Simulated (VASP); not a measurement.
# Rb (Cmmm) in VASP: single point with PBE

Aim: the single point of Rb with PBE.

All numbers are computed with VASP 6.6.1; they aren't measurements. Logs are shortened: lines on timing, memory, paths and dates and some standing lists are left out, and cuts for length are marked.

### Step 1. The cell of the first run

The structure is orthorhombic, space group Cmmm (No. 65). Conventional cell: a = 6.442 Å, b = 6.638 Å, c = 4.625 Å, α = 90.00°, β = 90.00°, γ = 90.00°.

### Step 2. Single point, PBE (xy shear strain of -3 %)

INCAR reads:

```
SYSTEM = Rb
PREC = Accurate
ENCUT = 520
EDIFF = 1E-6
ISMEAR = -1
SIGMA = 0.08
LREAL = .FALSE.
LASPH = .TRUE.
NELM = 100
ALGO = Normal
ISIF = 2
LWAVE = .FALSE.
LCHARG = .TRUE.
GGA = PE
LELF = .TRUE.
LVHAR = .TRUE.
NBANDS = 10
```

KPOINTS reads:

```
Automatic mesh
0
G
  10 10 10
  0 0 0
```

POSCAR reads:

```
Rb
1.0
    4.6246685459     -0.0693700282      0.0000000000
   -0.0693700282      4.6246685459      0.0000000000
    0.0000000000      0.0000000000      4.6246685459
Rb
1
Direct
    0.0000000000      0.0000000000      0.0000000000
```

Potentials or basis: VASP PAW PBE potentials, release 64 (Rb_sv).

Started as:

```
$ cat potpaw_PBE.64/Rb_sv/POTCAR > POTCAR
$ mpirun -np 1 vasp_std > vasp.out
```

OUTCAR:

```text
SYSTEM = Rb
   PREC = Accurate
   ENCUT = 520
   EDIFF = 1E-6
   ISMEAR = -1
   LREAL = .FALSE.
   LASPH = .TRUE.
   NELM = 100
   ISIF = 2
   GGA = PE

 ion  position               nearest neighbor table
   1  0.000  0.000  0.000-

  LATTYP: Found a base centered orthorhombic cell.
 ALAT       =     6.4421649444
 B/A-ratio  =     1.0304568528
 C/A-ratio  =     0.7178749048

  Lattice vectors:

 A1 = (   4.6246685459,  -0.0693700282,   0.0000000000)
 A2 = (  -0.0693700282,   4.6246685459,   0.0000000000)
 A3 = (   0.0000000000,   0.0000000000,   4.6246685459)

Analysis of symmetry for initial positions (statically):
=====================================================================
 Subroutine PRICEL returns:
 Original cell was already a primitive cell.

 Routine SETGRP: Setting up the symmetry group for a
 base centered orthorhombic supercell.

 Subroutine GETGRP returns: Found  8 space group operations
 (whereof  8 operations were pure point group operations)
 out of a pool of  8 trial point group operations.

The static configuration has the point symmetry D_2h.

Analysis of symmetry for dynamics (positions and initial velocities):
=====================================================================
 Subroutine PRICEL returns:
 Original cell was already a primitive cell.

 Routine SETGRP: Setting up the symmetry group for a
 base centered orthorhombic supercell.

 Subroutine GETGRP returns: Found  8 space group operations
 (whereof  8 operations were pure point group operations)
 out of a pool of  8 trial point group operations.

The dynamic configuration has the point symmetry D_2h.

 Subroutine INISYM returns: Found  8 space group operations
 (whereof  8 operations are pure point group operations),
 and found     1 'primitive' translations

----------------------------------------------------------------------------------------

                                     Primitive cell

  volume of cell :      98.8881

  direct lattice vectors                    reciprocal lattice vectors
     4.624668546 -0.069370028  0.000000000     0.216280376  0.003244206  0.000000000
    -0.069370028  4.624668546  0.000000000     0.003244206  0.216280376  0.000000000
     0.000000000  0.000000000  4.624668546     0.000000000  0.000000000  0.216231713

  length of vectors
     4.625188792  4.625188792  4.624668546     0.216304706  0.216304706  0.216231713

  position of ions in fractional coordinates (direct lattice)
     0.000000000  0.000000000  0.000000000

  ion indices of the primitive-cell ions
   primitive index   ion index
                 1           1

----------------------------------------------------------------------------------------

 KPOINTS: Automatic mesh

Automatic generation of k-mesh.
 Grid dimensions read from file:
 generate k-points for:   10   10   10

 Generating k-lattice:

  Cartesian coordinates                     Fractional coordinates (reciprocal lattice)
     0.021628038  0.000324421  0.000000000     0.100000000 -0.000000000  0.000000000
     0.000324421  0.021628038  0.000000000    -0.000000000  0.100000000  0.000000000
     0.000000000  0.000000000  0.021623171     0.000000000  0.000000000  0.100000000

  Length of vectors
     0.021630471  0.021630471  0.021623171

  Shift w.r.t. Gamma in fractional coordinates (k-lattice)
     0.000000000  0.000000000  0.000000000

 Subroutine IBZKPT returns following result:
 ===========================================

 Found    186 irreducible k-points:

 Following reciprocal coordinates:
            Coordinates               Weight
  0.000000  0.000000  0.000000      1.000000
  0.100000  0.000000  0.000000      4.000000
  0.200000  0.000000  0.000000      4.000000
  0.300000 -0.000000  0.000000      4.000000
  0.400000  0.000000  0.000000      4.000000
  0.500000  0.000000  0.000000      2.000000
[... 16 lines left out ...]
  0.300000  0.300000  0.000000      2.000000
  0.400000  0.300000  0.000000      4.000000
 [... further k-points ...]
   k-points           NKPTS =    186   k-points in BZ     NKDIM =    186   number of bands    NBANDS=     10
   number of dos      NEDOS =    301   number of ions     NIONS =      1
   total plane-waves  NPLWV =  46656
   dimension x,y,z NGX =    36 NGY =   36 NGZ =   36
   dimension x,y,z NGXF=    72 NGYF=   72 NGZF=   72
   ions per type =               1
   NGX,Y,Z   is equivalent  to a cutoff of  12.94, 12.94, 12.94 a.u.
   NGXF,Y,Z  is equivalent  to a cutoff of  25.88, 25.88, 25.88 a.u.
 SYSTEM =  Rb
   PREC   = accura    normal or accurate (medium, high low for compatibility)
   ISTART =      0    job   : 0-new  1-cont  2-samecut
   ICHARG =      2    charge: 1-file 2-atom 10-const
   ISPIN  =      1    spin polarized calculation?
   LNONCOLLINEAR =      F non collinear calculations
   LSORBIT =      F    spin-orbit coupling
   LASPH  =      T    aspherical Exc in radial PAW
   ENCUT  =  520.0 eV  38.22 Ry    6.18 a.u.   8.60  8.60  8.60*2*pi/ulx,y,z
   NELM   =    100;   NELMIN=  2; NELMDL= -5     # of ELM steps
   EDIFF  = 0.1E-05   stopping-criterion for ELM
   LREAL  =      F    real-space projection
   EDIFFG = 0.1E-04   stopping-criterion for IOM
   NSW    =      0    number of steps for IOM
   IBRION =     -1    ionic relax: 0-MD 1-quasi-New 2-CG
   NFREE  =      0    steps in history (QN), initial steepest desc. (CG)
   ISIF   =      2    stress and relaxation
   ISYM   =      2    0-nonsym 1-usesym 2-fastsym
   POTIM  = 0.5000    time-step for ionic-motion
   TEBEG  =    0.0;   TEEND  =   0.0 temperature during run
   PSTRESS=    0.0 pullay stress
   NELECT =       9.0000    total number of electrons
   NUPDOWN=      -1.0000    fix difference up-down
   EMIN   =  10.00;   EMAX   =-10.00  energy-range for DOS
   EFERMI =   0.00;   METHOD = LEGACY
   ISMEAR =    -1;   SIGMA  =   0.08  broadening in eV -4-tet -1-fermi 0-gaus
   EFERMI_NEDOS =   21; number of points for ismear=-14 and -15
   IALGO  =     38    algorithm
   IMIX   =      4    mixing-type and parameters
     AMIX     =   0.40;   BMIX     =  1.00
     AMIX_MAG =   1.60;   BMIX_MAG =  1.00
  volume/ion in A,a.u.               =      98.89       667.33
  Fermi-wavevector in a.u.,A,eV,Ry     =   0.736390  1.391575  7.378026  0.542270
  Thomas-Fermi vector in A             =   1.829817
   LORBIT       =      0    0 simple, 1 ext, 2 COOP (PROOUT), +10 PAW based schemes
   GGA     = PE    functional components
   LHFCALC =     F    Hartree Fock is set to
   AEXX    =    0.0000 exact exchange contribution
   IVDW    =     0    specifies the selected vdW correction
   LEPSILON=     F    determine dielectric tensor
   LRPA    =     F    only Hartree local field effects (RPA)
 non-spin polarized calculation
  energy-cutoff  :      520.00
  volume of cell :       98.89
 maximum number of plane-waves:      2686
 NGX is ok and might be reduce to    36
   NGX = 17   NGY = 17   NGZ = 17

 number of electron       9.0000000 magnetization

 Free energy of the ion-electron system (eV)
  ---------------------------------------------------
  ext. energy  EPLUGINS =         0.00000000
  ---------------------------------------------------
  free energy    TOTEN  =        -0.85141191 eV

  energy without entropy =       -0.83339409  energy(sigma->0) =       -0.84240300

 E-fermi :  -0.1375     XC(G=0):  -5.2573

 val. band max:       -0.1509779808   @ k =  -0.2000   0.2000   0.4000
 cond. band min:      -0.1262499476   @ k =  -0.4000   0.3000   0.0000
 fundamental gap:      0.0247280332
 Fermi energy:        -0.1374651807

 k-point     1 :       0.0000    0.0000    0.0000
  band No.  band energies     occupation
      1     -29.2274      2.00000
      2     -13.2604      2.00000
      3     -13.2599      2.00000
      4     -13.2594      2.00000
      5      -2.0117      2.00000
      6       2.1838      0.00000
      7       2.1872      0.00000
      8       5.4885      0.00000
      9       5.5245      0.00000
     10       5.5762      0.00000

 k-point     2 :       0.1000    0.0000    0.0000
  band No.  band energies     occupation
      1     -29.2270      2.00000
      2     -13.2713      2.00000
      3     -13.2589      2.00000
      4     -13.2589      2.00000
      5      -1.9244      2.00000
      6       2.1367      0.00000
      7       2.2275      0.00000
      8       5.0266      0.00000
      9       5.0544      0.00000
     10       5.1762      0.00000

 k-point     3 :       0.2000    0.0000    0.0000
  band No.  band energies     occupation
      1     -29.2259      2.00000
      2     -13.3008      2.00000
      3     -13.2564      2.00000
      4     -13.2564      2.00000
      5      -1.6695      2.00000
      6       1.8873      0.00000
      7       2.3480      0.00000
      8       4.5855      0.00000
      9       4.5900      0.00000
     10       4.8437      0.00000

 k-point     4 :       0.3000   -0.0000    0.0000
  band No.  band energies     occupation
      1     -29.2246      2.00000
      2     -13.3370      2.00000
      3     -13.2533      2.00000
      4     -13.2533      2.00000
      5      -1.2663      2.00000
      6       1.3522      0.00000
      7       2.5180      0.00000
      8       4.2293      0.00000
      9       4.2331      0.00000
     10       5.0497      0.00000

 k-point     5 :       0.4000    0.0000    0.0000
  band No.  band energies     occupation
      1     -29.2235      2.00000
      2     -13.3658      2.00000
      3     -13.2508      2.00000
      4     -13.2508      2.00000
      5      -0.7476      1.99903
      6       0.6771      0.00008
      7       2.6793      0.00000
      8       4.0020      0.00000
      9       4.0090      0.00000
     10       5.6826      0.00000

 k-point     6 :       0.5000    0.0000    0.0000
  band No.  band energies     occupation
      1     -29.2231      2.00000
      2     -13.3767      2.00000
      3     -13.2499      2.00000
      4     -13.2498      2.00000
      5      -0.3058      1.78256
      6       0.1718      0.04104
      7       2.7486      0.00000
      8       3.9245      0.00000
      9       3.9333      0.00000
     10       5.8466      0.00000
[... 183 lines left out ...]
 k-point    21 :      -0.3000    0.2000    0.0000
  band No.  band energies     occupation
      1     -29.2231      2.00000
      2     -13.3323      2.00000
      3     -13.2928      2.00000
      4     -13.2500      2.00000
      5      -0.9685      1.99994
      6       1.5927      0.00000
      7       2.3771      0.00000
      8       3.3867      0.00000
      9       4.3311      0.00000
     10       5.0668      0.00000

 k-point    22 :      -0.2000    0.2000    0.0000
  band No.  band energies     occupation
      1     -29.2244      2.00000
      2     -13.2986      2.00000
      3     -13.2946      2.00000
      4     -13.2530      2.00000
      5      -1.3540      2.00000
      6       2.1271      0.00000
      7       2.1349      0.00000
      8       3.5508      0.00000
      9       4.5390      0.00000
     10       5.1318      0.00000

 k-point    23 :       0.3000    0.3000    0.0000
  band No.  band energies     occupation
      1     -29.2218      2.00000
      2     -13.3289      2.00000
      3     -13.3281      2.00000
      4     -13.2469      2.00000
      5      -0.5256      1.98449
      6       1.5971      0.00000
      7       1.9188      0.00000
      8       3.3457      0.00000
      9       4.3737      0.00000
     10       4.7199      0.00000

 k-point    24 :       0.4000    0.3000    0.0000
  band No.  band energies     occupation
      1     -29.2208      2.00000
      2     -13.3566      2.00000
      3     -13.3251      2.00000
      4     -13.2445      2.00000
      5      -0.0322      0.42298
      6       1.0541      0.00000
      7       2.1467      0.00000
      8       3.0897      0.00000
      9       4.2740      0.00000
     10       4.6896      0.00000

 [... further k-points ...]
[... 5 lines left out ...]
  --------------------------------------------------------------------------------------
  -------------------------------------------------------------------------------------
  Total        0.0006408      0.0006408     -0.0000918     -0.0176879      0.0000000      0.0000000
  in kB        0.0103829      0.0103829     -0.0014876     -0.2865774      0.0000000      0.0000000
  external PRESSURE =       0.0064261 kB  Pullay stress =       0.0000000 kB

 VOLUME and BASIS-vectors are now :
 -----------------------------------------------------------------------------
  energy-cutoff  :      520.00
  volume of cell :       98.89
      direct lattice vectors                 reciprocal lattice vectors
     4.624668546 -0.069370028  0.000000000     0.216280376  0.003244206  0.000000000
    -0.069370028  4.624668546  0.000000000     0.003244206  0.216280376  0.000000000
     0.000000000  0.000000000  4.624668546     0.000000000  0.000000000  0.216231713

 POSITION                                       TOTAL-FORCE (eV/Angst)
 -----------------------------------------------------------------------------------
      0.00000      0.00000      0.00000        -0.000000      0.000000      0.000000
 -----------------------------------------------------------------------------------
    total drift:                                0.000000      0.000000     -0.000000

  FREE ENERGIE OF THE ION-ELECTRON SYSTEM (eV)
  ---------------------------------------------------
  free  energy   TOTEN  =        -0.8514119098 eV

  energy  without entropy=       -0.8333940879  energy(sigma->0) =       -0.84240300
```

Wall time 48 s (1 thread of Intel Xeon 6975P-C (Granite Rapids), shared host); peak memory 0.31 GiB.

What came out:

* Free energy: -0.8514 eV
* Pressure: 0.0 GPa

Caveat: the cell differs from its parent crystal (xy shear strain of -3 %).
